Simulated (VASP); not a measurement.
# Ga24BN24Cl3 in VASP: single point with PBE+D3(BJ)

Aim: the single point of Ga24BN24Cl3 with PBE+D3(BJ).

All numbers are computed with VASP 6.6.1; they aren't measurements. Logs are shortened: lines on timing, memory, paths and dates and some standing lists are left out, and cuts for length are marked.

**1. The cell of the first run**

The cell holds a slab with vacuum, 52 atoms: a = 9.567 Å, b = 10.370 Å, c = 19.182 Å, α = 90.00°, β = 90.00°, γ = 90.00°.

**2. Single point, PBE+D3(BJ)**

INCAR

```
PREC = Accurate
ENCUT = 520
EDIFF = 1E-6
ISMEAR = 0
SIGMA = 0.03
LREAL = Auto
LASPH = T
NELM = 120
ALGO = Normal
ISIF = 2
LWAVE = F
LCHARG = T
GGA = PE
IVDW = 12
LELF = T
LVHAR = T
NBANDS = 260
GGA_COMPAT = F
NELMDL = -8
```

KPOINTS

```
Automatic mesh
0
Gamma
  1 1 1
```

POSCAR

```
Ga24BN24Cl3
1.0
    9.5670000000      0.0000000000      0.0000000000
    0.0000000000     10.3700000000      0.0000000000
    0.0000000000      0.0000000000     19.1823400000
Ga N B Cl
24 24 1 3
Direct
    0.1666669802      0.0000000000      0.1303279996
    0.0000000000      0.2500000000      0.1783190163
    0.0028480192      0.0032771456      0.2816784605
    0.1678913975      0.2683105111      0.3103852293
    0.1666669802      0.5000000000      0.1303279996
    0.0000000000      0.7500000000      0.1783190163
    0.0001615972      0.5033621022      0.2816660533
    0.1693206857      0.7650348120      0.3126908396
    0.5000000000      0.0000000000      0.1303279996
    0.3333330198      0.2500000000      0.1783190163
    0.3301188460      0.0041048216      0.2784700928
    0.4979822306      0.2665453230      0.3148575721
    0.5000000000      0.5000000000      0.1303279996
    0.3333330198      0.7500000000      0.1783190163
    0.3338318177      0.5068011572      0.2807396804
    0.4966848542      0.7478793635      0.3306132620
    0.8333330198      0.0000000000      0.1303279996
    0.6666669802      0.2500000000      0.1783190163
    0.6753543431      0.0037956606      0.2759273373
    0.8323785931      0.2677412729      0.3112518598
    0.8333330198      0.5000000000      0.1303279996
    0.6666669802      0.7500000000      0.1783190163
    0.6662312115      0.5054809065      0.2812705332
    0.8325477161      0.7653184185      0.3118649758
    0.1666669802      0.1885000000      0.1303279996
    0.0000000000      0.4385000000      0.1783190163
    0.0000255043      0.1890214079      0.2811496408
    0.1678295181      0.4428108004      0.3212404743
    0.1666669802      0.6885000000      0.1303279996
    0.0000000000      0.9385000000      0.1783190163
    0.0006756559      0.6892986500      0.2814609167
    0.1693369917      0.9411387657      0.3226190340
    0.5000000000      0.1885000000      0.1303279996
    0.3333330198      0.4385000000      0.1783190163
    0.3335589004      0.1885872710      0.2778892982
    0.4997298004      0.4421381871      0.3196571951
    0.5000000000      0.6885000000      0.1303279996
    0.3333330198      0.9385000000      0.1783190163
    0.3361650465      0.6941431051      0.2774679210
    0.5017174663      0.9440870781      0.3309833941
    0.8333330198      0.1885000000      0.1303279996
    0.6666669802      0.4385000000      0.1783190163
    0.6649991638      0.1878648023      0.2807850346
    0.8327229016      0.4424577628      0.3216544488
    0.8333330198      0.6885000000      0.1303279996
    0.6666669802      0.9385000000      0.1783190163
    0.6624206125      0.6930390550      0.2820907147
    0.8350921919      0.9411199614      0.3202825099
    0.5294502979      0.9937726133      0.3981958927
    0.4339109439      0.6880381871      0.4366179517
    0.6493408592      0.9321119576      0.4590554646
    0.4537555137      1.1456379942      0.4310415726
```

Potentials or basis: VASP PAW PBE potentials, release 64 (Ga_d, N, B, Cl).

Run with:

```console
> cat potpaw_PBE.64/Ga_d/POTCAR potpaw_PBE.64/N/POTCAR potpaw_PBE.64/B/POTCAR potpaw_PBE.64/Cl/POTCAR > POTCAR
> mpirun -np 1 vasp_gam > vasp.out
```

OUTCAR:

```text
PREC = Accurate
   ENCUT = 520
   EDIFF = 1E-6
   ISMEAR = 0
   LREAL = Auto
   LASPH = T
   NELM = 120
   ISIF = 2
   GGA = PE
   IVDW = 12
   NELMDL = -8
 IVDW          = 12

 ion  position               nearest neighbor table
   1  0.167  0.000  0.130-  38 1.95  30 1.95  25 1.95
   2  0.000  0.250  0.178-  25 1.95  41 1.95  26 1.95  27 2.07
   3  0.003  0.003  0.282-  48 1.88  32 1.89  27 1.93  30 2.09
   4  0.168  0.268  0.310-  28 1.82  27 1.89  35 1.89
   5  0.167  0.500  0.130-  34 1.95  26 1.95  29 1.95
   6  0.000  0.750  0.178-  29 1.95  45 1.95  30 1.95  31 2.08
   7  0.000  0.503  0.282-  28 1.88  44 1.89  31 1.93  26 2.09
   8  0.169  0.765  0.313-  32 1.84  39 1.88  31 1.89
   9  0.500  0.000  0.130-  38 1.95  46 1.95  33 1.95
  10  0.333  0.250  0.178-  25 1.95  33 1.95  34 1.95  35 2.01
  11  0.330  0.004  0.278-  32 1.87  35 1.91  40 2.02  38 2.04
  12  0.498  0.267  0.315-  36 1.82  35 1.91  43 1.91  52 2.59
  13  0.500  0.500  0.130-  34 1.95  42 1.95  37 1.95
  14  0.333  0.750  0.178-  29 1.95  37 1.95  38 1.95  39 1.99
  15  0.334  0.507  0.281-  36 1.88  28 1.89  39 1.94  34 2.09
  16  0.497  0.748  0.331-  47 1.92  39 1.93  40 2.04  50 2.21
  17  0.833  0.000  0.130-  46 1.95  30 1.95  41 1.95
[... 17 lines left out ...]
  35  0.334  0.189  0.278-   4 1.89  12 1.91  11 1.91  10 2.01
  36  0.500  0.442  0.320-  12 1.82  23 1.87  15 1.88
  37  0.500  0.688  0.130-  14 1.95  22 1.95  13 1.95
  38  0.333  0.938  0.178-   1 1.95   9 1.95  14 1.95  11 2.04
  39  0.336  0.694  0.277-   8 1.88  16 1.93  15 1.94  14 1.99
  40  0.502  0.944  0.331-  49 1.41  11 2.02  16 2.04  19 2.06
  41  0.833  0.188  0.130-  18 1.95   2 1.95  17 1.95
  42  0.667  0.438  0.178-  21 1.95  13 1.95  18 1.95  23 2.09
  43  0.665  0.188  0.281-  20 1.90  12 1.91  19 1.91  18 2.07
  44  0.833  0.442  0.322-  20 1.82   7 1.89  23 1.89
  45  0.833  0.688  0.130-  22 1.95   6 1.95  21 1.95
  46  0.667  0.938  0.178-  17 1.95   9 1.95  22 1.95  19 1.99
  47  0.662  0.693  0.282-  24 1.88  16 1.92  23 1.95  22 2.08
  48  0.835  0.941  0.320-  24 1.83  19 1.87   3 1.88
  49  0.529  0.994  0.398-  40 1.41  51 1.76  52 1.84
  50  0.434  0.688  0.437-  16 2.21
  51  0.649  0.932  0.459-  49 1.76
  52  0.454  0.146  0.431-  49 1.84  12 2.59

  LATTYP: Found a simple orthorhombic cell.
 ALAT       =     9.5670000000
 B/A-ratio  =     1.0839343577
 C/A-ratio  =     2.0050527856

  Lattice vectors:

 A1 = (   9.5670000000,   0.0000000000,   0.0000000000)
 A2 = (   0.0000000000,  10.3700000000,   0.0000000000)
 A3 = (   0.0000000000,   0.0000000000,  19.1823400000)

Analysis of symmetry for initial positions (statically):
=====================================================================
 Subroutine PRICEL returns:
 Original cell was already a primitive cell.

 Routine SETGRP: Setting up the symmetry group for a
 simple orthorhombic supercell.

 Subroutine GETGRP returns: Found  1 space group operations
 (whereof  1 operations were pure point group operations)
 out of a pool of  8 trial point group operations.

The static configuration has the point symmetry C_1 .

Analysis of symmetry for dynamics (positions and initial velocities):
=====================================================================
 Subroutine PRICEL returns:
 Original cell was already a primitive cell.

 Routine SETGRP: Setting up the symmetry group for a
 simple orthorhombic supercell.

 Subroutine GETGRP returns: Found  1 space group operations
 (whereof  1 operations were pure point group operations)
 out of a pool of  8 trial point group operations.

The dynamic configuration has the point symmetry C_1 .

 Subroutine INISYM returns: Found  1 space group operations
 (whereof  1 operations are pure point group operations),
 and found     1 'primitive' translations

----------------------------------------------------------------------------------------

                                     Primitive cell

  volume of cell :    1903.0759

  direct lattice vectors                    reciprocal lattice vectors
     9.567000000  0.000000000  0.000000000     0.104525975  0.000000000  0.000000000
     0.000000000 10.370000000  0.000000000     0.000000000  0.096432015  0.000000000
     0.000000000  0.000000000 19.182340000     0.000000000  0.000000000  0.052131283

  length of vectors
     9.567000000 10.370000000 19.182340000     0.104525975  0.096432015  0.052131283

  position of ions in fractional coordinates (direct lattice)
     0.166666980  0.000000000  0.130328000
     0.000000000  0.250000000  0.178319016
     0.002848019  0.003277146  0.281678460
     0.167891398  0.268310511  0.310385229
     0.166666980  0.500000000  0.130328000
     0.000000000  0.750000000  0.178319016
[... 44 lines left out ...]
     0.649340859  0.932111958  0.459055465
     0.453755514  0.145637994  0.431041573

  ion indices of the primitive-cell ions
   primitive index   ion index
                 1           1
                 2           2
                 3           3
                 4           4
                 5           5
                 6           6
[... 44 lines left out ...]
                51          51
                52          52

----------------------------------------------------------------------------------------

 KPOINTS: Automatic mesh

Automatic generation of k-mesh.
 Grid dimensions read from file:
 generate k-points for:    1    1    1

 Generating k-lattice:

  Cartesian coordinates                     Fractional coordinates (reciprocal lattice)
     0.104525975  0.000000000  0.000000000     1.000000000  0.000000000  0.000000000
     0.000000000  0.096432015  0.000000000     0.000000000  1.000000000  0.000000000
     0.000000000  0.000000000  0.052131283     0.000000000  0.000000000  1.000000000

  Length of vectors
     0.104525975  0.096432015  0.052131283

  Shift w.r.t. Gamma in fractional coordinates (k-lattice)
     0.000000000  0.000000000  0.000000000

 Subroutine IBZKPT returns following result:
 ===========================================

 Found      1 irreducible k-points:

 Following reciprocal coordinates:
            Coordinates               Weight
  0.000000  0.000000  0.000000      1.000000
   k-points           NKPTS =      1   k-points in BZ     NKDIM =      1   number of bands    NBANDS=    260
   number of dos      NEDOS =    301   number of ions     NIONS =     52
   total plane-waves  NPLWV = 829440
   dimension x,y,z NGX =    72 NGY =   80 NGZ =  144
   dimension x,y,z NGXF=   144 NGYF=  160 NGZF=  288
   ions per type =              24  24   1   3
   NGX,Y,Z   is equivalent  to a cutoff of  12.51, 12.83, 12.48 a.u.
   NGXF,Y,Z  is equivalent  to a cutoff of  25.02, 25.65, 24.96 a.u.
 SYSTEM =  unknown system
   PREC   = accura    normal or accurate (medium, high low for compatibility)
   ISTART =      0    job   : 0-new  1-cont  2-samecut
   ICHARG =      2    charge: 1-file 2-atom 10-const
   ISPIN  =      1    spin polarized calculation?
   LNONCOLLINEAR =      F non collinear calculations
   LSORBIT =      F    spin-orbit coupling
   LASPH  =      T    aspherical Exc in radial PAW
   ENCUT  =  520.0 eV  38.22 Ry    6.18 a.u.  17.79 19.28 35.67*2*pi/ulx,y,z
   NELM   =    120;   NELMIN=  2; NELMDL= -8     # of ELM steps
   EDIFF  = 0.1E-05   stopping-criterion for ELM
   LREAL  =      T    real-space projection
   EDIFFG = 0.1E-04   stopping-criterion for IOM
   NSW    =      0    number of steps for IOM
   IBRION =     -1    ionic relax: 0-MD 1-quasi-New 2-CG
   NFREE  =      0    steps in history (QN), initial steepest desc. (CG)
   ISIF   =      2    stress and relaxation
   ISYM   =      2    0-nonsym 1-usesym 2-fastsym
   POTIM  = 0.5000    time-step for ionic-motion
   TEBEG  =    0.0;   TEEND  =   0.0 temperature during run
   PSTRESS=    0.0 pullay stress
   NELECT =     456.0000    total number of electrons
   NUPDOWN=      -1.0000    fix difference up-down
   EMIN   =  10.00;   EMAX   =-10.00  energy-range for DOS
   EFERMI =   0.00;   METHOD = LEGACY
   ISMEAR =     0;   SIGMA  =   0.03  broadening in eV -4-tet -1-fermi 0-gaus
   EFERMI_NEDOS =   21; number of points for ismear=-14 and -15
   IALGO  =     38    algorithm
   IMIX   =      4    mixing-type and parameters
     AMIX     =   0.40;   BMIX     =  1.00
     AMIX_MAG =   1.60;   BMIX_MAG =  1.00
  volume/ion in A,a.u.               =      36.60       246.97
  Fermi-wavevector in a.u.,A,eV,Ry     =   1.016821  1.921513 14.067396  1.033924
  Thomas-Fermi vector in A             =   2.150186
   LORBIT       =      0    0 simple, 1 ext, 2 COOP (PROOUT), +10 PAW based schemes
   GGA     = PE    functional components
   LHFCALC =     F    Hartree Fock is set to
   AEXX    =    0.0000 exact exchange contribution
   IVDW    =    12    specifies the selected vdW correction
   LEPSILON=     F    determine dielectric tensor
   LRPA    =     F    only Hartree local field effects (RPA)
 non-spin polarized calculation
 Gauss-broadening in eV      SIGMA  =   0.03
  energy-cutoff  :      520.00
  volume of cell :     1903.08
 maximum number of plane-waves:     25614
 NGX is ok and might be reduce to    70
   NGX = 35   NGY = 39   NGZ = 71

 number of electron     455.9999960 magnetization

 Free energy of the ion-electron system (eV)
  ---------------------------------------------------
  ext. energy  EPLUGINS =         0.00000000
  ---------------------------------------------------
  free energy    TOTEN  =      -287.09887599 eV

  energy without entropy =     -287.09887599  energy(sigma->0) =     -287.09887599

 E-fermi :  -1.5685     XC(G=0):  -4.5494

 val. band max:       -1.7776406280   @ k =   0.0000   0.0000   0.0000
 cond. band min:      -0.9962827897   @ k =   0.0000   0.0000   0.0000
 fundamental gap:      0.7813578383
 Fermi energy:        -1.5684952441

 k-point     1 :       0.0000    0.0000    0.0000
  band No.  band energies     occupation
      1     -19.0635      2.00000
      2     -18.0368      2.00000
      3     -17.9384      2.00000
      4     -17.7242      2.00000
      5     -17.6790      2.00000
      6     -17.6545      2.00000
[... 232 lines left out ...]
    239       1.3377      0.00000
    240       1.9260      0.00000
 [bands above 240 left out]

------------------------ aborting loop because EDIFF is reached ----------------------------------------

 Edisp (eV)   -8.45110

 E8    (eV) :    -3.5336

  FORCE on cell =-STRESS in cart. coord.  units (eV):
  Direction    XX          YY          ZZ          XY          YZ          ZX
  --------------------------------------------------------------------------------------
  -------------------------------------------------------------------------------------
  Total      14.98516    -4.58063   -12.50228    -0.20589    -6.46955    -0.02665
  in kB      12.61583    -3.85638   -10.52552    -0.17334    -5.44664    -0.02244
  external pressure =       -0.59 kB  Pullay stress =        0.00 kB

 VOLUME and BASIS-vectors are now :
 -----------------------------------------------------------------------------
  energy-cutoff  :      520.00
  volume of cell :     1903.08
      direct lattice vectors                 reciprocal lattice vectors
     9.567000000  0.000000000  0.000000000     0.104525975  0.000000000  0.000000000
     0.000000000 10.370000000  0.000000000     0.000000000  0.096432015  0.000000000
     0.000000000  0.000000000 19.182340000     0.000000000  0.000000000  0.052131283

 POSITION                                       TOTAL-FORCE (eV/Angst)
 -----------------------------------------------------------------------------------
      1.59450      0.00000      2.50000        -0.175441      1.764221      1.688856
      0.00000      2.59250      3.42058         0.053324     -0.834988     -1.583601
      0.02725      0.03398      5.40325        -0.001551     -0.001338      0.026189
      1.60622      2.78238      5.95391         0.000405      0.021191      0.005188
      1.59450      5.18500      2.50000         0.051906      1.659032      1.721607
      0.00000      7.77750      3.42058         0.093577     -0.959749     -1.524790
[... 44 lines left out ...]
      6.21224      9.66600      8.80576        -0.050929      0.027129     -0.051466
      4.34108      1.51027      8.26839         0.018417     -0.035708     -0.014175
 -----------------------------------------------------------------------------------
    total drift:                                0.001829      0.007959     -0.002460

  FREE ENERGIE OF THE ION-ELECTRON SYSTEM (eV)
  ---------------------------------------------------
  free  energy   TOTEN  =      -295.5499772314 eV

  energy  without entropy=     -295.5499772314  energy(sigma->0) =     -295.54997723
```

It took 24 min on 1 thread of Intel Xeon Platinum 8375C at 2.90GHz (Ice Lake), shared host; peak memory 1.6 GiB.

What came out:

- Free energy: -295.5500 eV
- Largest force: 2.464 eV/Å
- Band gap on the k mesh: 0.78 eV
- Dispersion energy per atom: -0.163 eV

Forces in eV/Å, atoms in the order of the input:
```
Ga  -0.175  1.764  1.689
Ga   0.053 -0.835 -1.584
Ga  -0.002 -0.001  0.026
Ga   0.000  0.021  0.005
Ga   0.052  1.659  1.722
Ga   0.094 -0.960 -1.525
Ga   0.000 -0.001  0.023
Ga   0.006  0.025 -0.002
Ga  -0.130  1.821  1.557
Ga   0.037 -0.725 -1.621
Ga  -0.016  0.000  0.020
Ga  -0.002  0.021 -0.002
Ga  -0.032  1.684  1.717
Ga   0.194 -1.042 -1.403
Ga   0.006 -0.009  0.022
Ga  -0.010 -0.010  0.024
Ga   0.319  1.764  1.690
Ga  -0.129 -0.698 -1.508
Ga   0.019  0.001  0.007
Ga   0.001  0.022  0.006
Ga  -0.020  1.582  1.772
Ga  -0.322 -1.177 -1.194
Ga  -0.007 -0.003  0.022
Ga  -0.004  0.022  0.004
N   -0.049 -0.617  0.501
N   -0.039 -0.274 -0.863
N    0.000  0.000  0.016
N   -0.003 -0.020 -0.012
N   -0.115 -0.462  0.538
N    0.020 -0.254 -0.853
N    0.000 -0.002  0.018
N    0.001 -0.014 -0.011
N    0.089 -0.676  0.502
N   -0.020 -0.257 -0.976
N    0.001 -0.004  0.016
N    0.001 -0.018 -0.015
N    0.107 -0.439  0.482
N    0.306 -0.248 -0.529
N   -0.009 -0.004  0.010
N    0.009  0.005 -0.036
N   -0.052 -0.636  0.564
N    0.060 -0.253 -0.901
N   -0.001 -0.006  0.015
N    0.002 -0.020 -0.014
N   -0.002 -0.384  0.659
N   -0.248 -0.330 -0.622
N    0.013 -0.003  0.013
N   -0.003 -0.018 -0.014
B    0.025  0.012  0.124
Cl   0.008  0.004 -0.016
Cl  -0.051  0.027 -0.051
Cl   0.018 -0.036 -0.014
```

Caveat: the k points lie up to 0.66 Å⁻¹ apart; there is no dipole correction, which matters where the two faces differ; semilocal functionals underestimate gaps, and a narrow one can read as zero.
